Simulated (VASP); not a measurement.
# Au (P6_3/mmc) in VASP: notebook

Runs on Au. Level: PBE. Tasks: electric field gradients.

Everything below comes from runs of VASP 6.6.1. Logs are shortened: lines on timing, memory, paths and dates and some standing lists are left out, and cuts for length are marked.

## 1. The cell of the first run

The structure is hexagonal, space group P6_3/mmc (No. 194). Conventional cell: a = 2.900 Å, b = 2.900 Å, c = 4.782 Å, α = 90.00°, β = 90.00°, γ = 120.00°. Within 3.8 Å of Au (site symmetry -6m2) lie 12 Au at 2.90 to 2.92 Å.

This isn't the form of Au at room conditions, which is fcc.

## 2. Electric field gradients, PBE (zz strain of -2 %)

INCAR reads:

```
ALGO = Normal
EDIFF = 1E-8
ENCUT = 400
GGA = PE
GGA_COMPAT = False
ISIF = 2
ISMEAR = -1
LASPH = True
LCHARG = False
LEFG = True
LREAL = False
LWAVE = False
NBANDS = 18
NELM = 120
PREC = Accurate
SIGMA = 0.03
```

KPOINTS reads:

```
k-points
0
Gamma
  14 14 8
```

POSCAR reads:

```
Au
1.0
    2.8999984104      0.0000000000      0.0000000000
   -1.4499992052      2.5114722944      0.0000000000
    0.0000000000      0.0000000000      4.7824000000
Au
2
Direct
    0.3333333333      0.6666666667      0.7500000000
    0.6666666667      0.3333333333      0.2500000000
```

Potentials or basis: VASP PAW PBE potentials, release 64 (Au).

Command:

```console
$ cat potpaw_PBE.64/Au/POTCAR > POTCAR
$ mpirun -np 1 vasp_std > vasp.out
```

OUTCAR:

```text
EDIFF = 1E-8
   ENCUT = 400
   GGA = PE
   ISIF = 2
   ISMEAR = -1
   LASPH = True
   LREAL = False
   NELM = 120
   PREC = Accurate

 ion  position               nearest neighbor table
   1  0.333  0.667  0.750-   2 2.92   2 2.92   2 2.92   2 2.92   2 2.92   2 2.92
   2  0.667  0.333  0.250-   1 2.92   1 2.92   1 2.92   1 2.92   1 2.92   1 2.92

  LATTYP: Found a hexagonal cell.
 ALAT       =     2.8999984104
 C/A-ratio  =     1.6491043522

  Lattice vectors:

 A1 = (   2.8999984104,   0.0000000000,   0.0000000000)
 A2 = (  -1.4499992052,   2.5114722944,   0.0000000000)
 A3 = (   0.0000000000,   0.0000000000,   4.7824000000)

Analysis of symmetry for initial positions (statically):
=====================================================================
 Subroutine PRICEL returns:
 Original cell was already a primitive cell.

 Routine SETGRP: Setting up the symmetry group for a
 hexagonal supercell.

 Subroutine GETGRP returns: Found 24 space group operations
 (whereof 12 operations were pure point group operations)
 out of a pool of 24 trial point group operations.

The static configuration has the point symmetry D_3d.
 The point group associated with its full space group is D_6h.

Analysis of symmetry for dynamics (positions and initial velocities):
=====================================================================
 Subroutine PRICEL returns:
 Original cell was already a primitive cell.

 Routine SETGRP: Setting up the symmetry group for a
 hexagonal supercell.

 Subroutine GETGRP returns: Found 24 space group operations
 (whereof 12 operations were pure point group operations)
 out of a pool of 24 trial point group operations.

The dynamic configuration has the point symmetry D_3d.
 The point group associated with its full space group is D_6h.

 Subroutine INISYM returns: Found 24 space group operations
 (whereof 12 operations are pure point group operations),
 and found     1 'primitive' translations

----------------------------------------------------------------------------------------

                                     Primitive cell

  volume of cell :      34.8315

  direct lattice vectors                    reciprocal lattice vectors
     2.899998410  0.000000000  0.000000000     0.344827775  0.199086409  0.000000000
    -1.449999205  2.511472294  0.000000000     0.000000000  0.398172818  0.000000000
     0.000000000  0.000000000  4.782400000     0.000000000  0.000000000  0.209100033

  length of vectors
     2.899998410  2.899998410  4.782400000     0.398172818  0.398172818  0.209100033

  position of ions in fractional coordinates (direct lattice)
     0.333333333  0.666666667  0.750000000
     0.666666667  0.333333333  0.250000000

  ion indices of the primitive-cell ions
   primitive index   ion index
                 1           1
                 2           2

----------------------------------------------------------------------------------------

 KPOINTS: k-points

Automatic generation of k-mesh.
 Grid dimensions read from file:
 generate k-points for:   14   14    8

 Generating k-lattice:

  Cartesian coordinates                     Fractional coordinates (reciprocal lattice)
     0.024630555  0.014220458  0.000000000     0.071428571  0.000000000  0.000000000
     0.000000000  0.028440916  0.000000000     0.000000000  0.071428571  0.000000000
     0.000000000  0.000000000  0.026137504     0.000000000  0.000000000  0.125000000

  Length of vectors
     0.028440916  0.028440916  0.026137504

  Shift w.r.t. Gamma in fractional coordinates (k-lattice)
     0.000000000  0.000000000  0.000000000

 Subroutine IBZKPT returns following result:
 ===========================================

 Found    120 irreducible k-points:

 Following reciprocal coordinates:
            Coordinates               Weight
  0.000000  0.000000  0.000000      1.000000
  0.071429 -0.000000  0.000000      6.000000
  0.142857  0.000000  0.000000      6.000000
  0.214286 -0.000000  0.000000      6.000000
  0.285714 -0.000000  0.000000      6.000000
  0.357143  0.000000  0.000000      6.000000
[... 16 lines left out ...]
  0.285714  0.285714  0.000000      6.000000
  0.357143  0.285714  0.000000      6.000000
 [... further k-points ...]
   k-points           NKPTS =    120   k-points in BZ     NKDIM =    120   number of bands    NBANDS=     18
   number of dos      NEDOS =    301   number of ions     NIONS =      2
   total plane-waves  NPLWV =  12800
   dimension x,y,z NGX =    20 NGY =   20 NGZ =   32
   dimension x,y,z NGXF=    40 NGYF=   40 NGZF=   64
   ions per type =               2
   NGX,Y,Z   is equivalent  to a cutoff of  11.47, 11.47, 11.12 a.u.
   NGXF,Y,Z  is equivalent  to a cutoff of  22.93, 22.93, 22.25 a.u.
 SYSTEM =  unknown system
   PREC   = accura    normal or accurate (medium, high low for compatibility)
   ISTART =      0    job   : 0-new  1-cont  2-samecut
   ICHARG =      2    charge: 1-file 2-atom 10-const
   ISPIN  =      1    spin polarized calculation?
   LNONCOLLINEAR =      F non collinear calculations
   LSORBIT =      F    spin-orbit coupling
   LASPH  =      T    aspherical Exc in radial PAW
   ENCUT  =  400.0 eV  29.40 Ry    5.42 a.u.   4.73  4.73  7.80*2*pi/ulx,y,z
   NELM   =    120;   NELMIN=  2; NELMDL= -5     # of ELM steps
   EDIFF  = 0.1E-07   stopping-criterion for ELM
   LREAL  =      F    real-space projection
   EDIFFG = 0.1E-06   stopping-criterion for IOM
   NSW    =      0    number of steps for IOM
   IBRION =     -1    ionic relax: 0-MD 1-quasi-New 2-CG
   NFREE  =      0    steps in history (QN), initial steepest desc. (CG)
   ISIF   =      2    stress and relaxation
   ISYM   =      2    0-nonsym 1-usesym 2-fastsym
   POTIM  = 0.5000    time-step for ionic-motion
   TEBEG  =    0.0;   TEEND  =   0.0 temperature during run
   PSTRESS=    0.0 pullay stress
   NELECT =      22.0000    total number of electrons
   NUPDOWN=      -1.0000    fix difference up-down
   EMIN   =  10.00;   EMAX   =-10.00  energy-range for DOS
   EFERMI =   0.00;   METHOD = LEGACY
   ISMEAR =    -1;   SIGMA  =   0.03  broadening in eV -4-tet -1-fermi 0-gaus
   EFERMI_NEDOS =   21; number of points for ismear=-14 and -15
   IALGO  =     38    algorithm
   IMIX   =      4    mixing-type and parameters
     AMIX     =   0.40;   BMIX     =  1.00
     AMIX_MAG =   1.60;   BMIX_MAG =  1.00
  volume/ion in A,a.u.               =      17.42       117.53
  Fermi-wavevector in a.u.,A,eV,Ry     =   1.404618  2.654344 26.843656  1.972953
  Thomas-Fermi vector in A             =   2.527162
   LORBIT       =      0    0 simple, 1 ext, 2 COOP (PROOUT), +10 PAW based schemes
   GGA     = PE    functional components
   LHFCALC =     F    Hartree Fock is set to
   AEXX    =    0.0000 exact exchange contribution
   IVDW    =     0    specifies the selected vdW correction
   LEPSILON=     F    determine dielectric tensor
   LRPA    =     F    only Hartree local field effects (RPA)
 non-spin polarized calculation
  energy-cutoff  :      400.00
  volume of cell :       34.83
 maximum number of plane-waves:       652
 NGX is ok and might be reduce to    20

 number of electron      22.0000001 magnetization

 Free energy of the ion-electron system (eV)
  ---------------------------------------------------
  ext. energy  EPLUGINS =         0.00000000
  ---------------------------------------------------
  free energy    TOTEN  =        -6.40263889 eV

  energy without entropy =       -6.39947864  energy(sigma->0) =       -6.40105876

 E-fermi :   9.0550     XC(G=0): -12.5866

 val. band max:        9.0238324004   @ k =   0.3571   0.1429   0.2500
 cond. band min:       9.0590352832   @ k =   0.4286   0.0714   0.1250
 fundamental gap:      0.0352028828
 Fermi energy:         9.0549616773

 k-point     1 :       0.0000    0.0000    0.0000
  band No.  band energies     occupation
      1      -0.5123      2.00000
      2       1.9672      2.00000
      3       4.4704      2.00000
      4       4.6476      2.00000
      5       4.6476      2.00000
      6       4.9696      2.00000
[... 10 lines left out ...]
     17      27.1335      0.00000
     18      27.1335      0.00000

 k-point     2 :       0.0714   -0.0000    0.0000
  band No.  band energies     occupation
      1      -0.3560      2.00000
      2       2.0929      2.00000
      3       4.3690      2.00000
      4       4.7373      2.00000
      5       4.7502      2.00000
      6       4.9183      2.00000
[... 10 lines left out ...]
     17      26.2995      0.00000
     18      26.7389      0.00000

 k-point     3 :       0.1429    0.0000    0.0000
  band No.  band energies     occupation
      1       0.0963      2.00000
      2       2.4264      2.00000
      3       4.1789      2.00000
      4       4.7350      2.00000
      5       4.9945      2.00000
      6       5.0049      2.00000
[... 10 lines left out ...]
     17      25.7843      0.00000
     18      26.8497      0.00000

 k-point     4 :       0.2143   -0.0000    0.0000
  band No.  band energies     occupation
      1       0.7825      2.00000
      2       2.7811      2.00000
      3       4.0827      2.00000
      4       4.3480      2.00000
      5       4.5835      2.00000
      6       5.0911      2.00000
[... 10 lines left out ...]
     17      25.5842      0.00000
     18      26.2695      0.00000

 k-point     5 :       0.2857   -0.0000    0.0000
  band No.  band energies     occupation
      1       1.5535      2.00000
      2       2.8406      2.00000
      3       3.7585      2.00000
      4       4.2941      2.00000
      5       4.5924      2.00000
      6       4.8860      2.00000
[... 10 lines left out ...]
     17      23.7258      0.00000
     18      25.6672      0.00000

 k-point     6 :       0.3571    0.0000    0.0000
  band No.  band energies     occupation
      1       2.1411      2.00000
      2       2.6855      2.00000
      3       3.3160      2.00000
      4       4.6244      2.00000
      5       4.7174      2.00000
      6       4.9308      2.00000
[... 307 lines left out ...]
 k-point    21 :       0.2857    0.2143    0.0000
  band No.  band energies     occupation
      1       3.0530      2.00000
      2       3.1628      2.00000
      3       3.3620      2.00000
      4       4.0569      2.00000
      5       4.3731      2.00000
      6       4.9269      2.00000
[... 10 lines left out ...]
     17      22.2578      0.00000
     18      22.7793      0.00000

 k-point    22 :       0.3571    0.2143    0.0000
  band No.  band energies     occupation
      1       3.0486      2.00000
      2       3.1790      2.00000
      3       3.2456      2.00000
      4       4.4113      2.00000
      5       4.4646      2.00000
      6       4.7448      2.00000
[... 10 lines left out ...]
     17      21.1000      0.00000
     18      22.2144      0.00000

 k-point    23 :       0.2857    0.2857    0.0000
  band No.  band energies     occupation
      1       3.0754      2.00000
      2       3.3349      2.00000
      3       3.5974      2.00000
      4       4.0860      2.00000
      5       4.3788      2.00000
      6       4.7246      2.00000
[... 10 lines left out ...]
     17      20.7043      0.00000
     18      21.2984      0.00000

 k-point    24 :       0.3571    0.2857    0.0000
  band No.  band energies     occupation
      1       3.0461      2.00000
      2       3.4850      2.00000
      3       3.5439      2.00000
      4       4.2017      2.00000
      5       4.4428      2.00000
      6       4.5892      2.00000
[... 10 lines left out ...]
     17      20.1143      0.00000
     18      20.3704      0.00000

 [... further k-points ...]
[... 5 lines left out ...]
  --------------------------------------------------------------------------------------
  -------------------------------------------------------------------------------------
  Total        0.9910321      0.9910321      1.1846955      0.0000000      0.0000000      0.0000000
  in kB       45.5854490     45.5854490     54.4935737      0.0000000      0.0000000      0.0000000
  external PRESSURE =      48.5548239 kB  Pullay stress =       0.0000000 kB

 VOLUME and BASIS-vectors are now :
 -----------------------------------------------------------------------------
  energy-cutoff  :      400.00
  volume of cell :       34.83
      direct lattice vectors                 reciprocal lattice vectors
     2.899998410  0.000000000  0.000000000     0.344827775  0.199086409  0.000000000
    -1.449999205  2.511472294  0.000000000     0.000000000  0.398172818  0.000000000
     0.000000000  0.000000000  4.782400000     0.000000000  0.000000000  0.209100033

 POSITION                                       TOTAL-FORCE (eV/Angst)
 -----------------------------------------------------------------------------------
     -0.00000      1.67431      3.58680        -0.000000     -0.000000      0.000000
      1.45000      0.83716      1.19560         0.000000      0.000000      0.000000
 -----------------------------------------------------------------------------------
    total drift:                               -0.000000      0.000000     -0.000000

  FREE ENERGIE OF THE ION-ELECTRON SYSTEM (eV)
  ---------------------------------------------------
  free  energy   TOTEN  =        -6.4026388867 eV

  energy  without entropy=       -6.3994786429  energy(sigma->0) =       -6.40105876

 Electric field gradients (V/A^2)
---------------------------------------------------------------------
 ion       V_xx      V_yy      V_zz      V_xy      V_xz      V_yz
---------------------------------------------------------------------
   1      -3.379    -3.379     6.758    -0.000     0.000    -0.000
   2      -3.379    -3.379     6.758    -0.000    -0.000     0.000
---------------------------------------------------------------------

 Electric field gradients after diagonalization (V/A^2)
 (convention: |V_zz| > |V_xx| > |V_yy|)
----------------------------------------------------------------------
 ion       V_xx      V_yy      V_zz     asymmetry (V_yy - V_xx)/ V_zz
----------------------------------------------------------------------
   1      -3.380    -3.379     6.758       0.000
   2      -3.380    -3.379     6.758       0.000
----------------------------------------------------------------------

           NMR quadrupolar parameters

 Cq : quadrupolar parameter    Cq=e*Q*V_zz/h
 eta: asymmetry parameters     (V_yy - V_xx)/ V_zz
 Q  : nuclear electric quadrupole moment in mb (millibarn)
----------------------------------------------------------------------
 ion       Cq(MHz)       eta       Q (mb)
----------------------------------------------------------------------
   1       0.016       0.000       1.000
   2       0.016       0.000       1.000
----------------------------------------------------------------------
```

Wall time 36 s (1 thread of Intel Xeon 8259CL, shared host); peak memory 0.16 GiB.

What came out:

| Property | Result |
| --- | --- |
| Free energy | -6.4026 eV |
| Pressure | 4.9 GPa |
| Band gap on the k mesh | zero (bands 11 and 12 overlap by 6.41 eV) |
| Largest electric field gradient by atom | Au +6.8 V/Å² |

Stress tensor (GPa, compression positive):
```
4.56 0.00 0.00
0.00 4.56 0.00
0.00 0.00 5.45
```

Levels at points of the mesh, in eV from the Fermi level:
```csv
k point,band 8,band 9,band 10,band 11,band 12,band 13,band 14,band 15
"(0.00, 0.00, 0.00)",-3.53,-3.53,-2.12,-2.12,-0.86,2.86,14.55,16.06
"(0.50, 0.00, 0.00)",-1.88,-1.85,-1.68,0.37,1.49,5.88,7.37,7.37
"(0.00, 0.00, 0.50)",-4.47,-2.57,-2.57,-2.57,-2.57,10.95,10.95,14.84
"(0.50, 0.00, 0.50)",-2.33,-1.76,-1.76,0.54,0.54,3.87,3.87,13.46
```

Electric field gradients, principal values (V/Å²):
```csv
atom,least,middle,greatest (by size)
1 Au,-3.379,-3.380,6.758
2 Au,-3.379,-3.380,6.758
```

Caveat: the cell differs from its parent crystal (zz strain of -2 %); the cell stands under pressure; without QUAD_EFG the Cq values of the log hold for a quadrupole moment of 1 mb, not for the nuclei; spin-orbit coupling is left out, which moves the levels of the heavy elements.

(Continued in part 2 of 3.)

The gap in the log of VASP goes by the Fermi energy; the results here count the filled bands.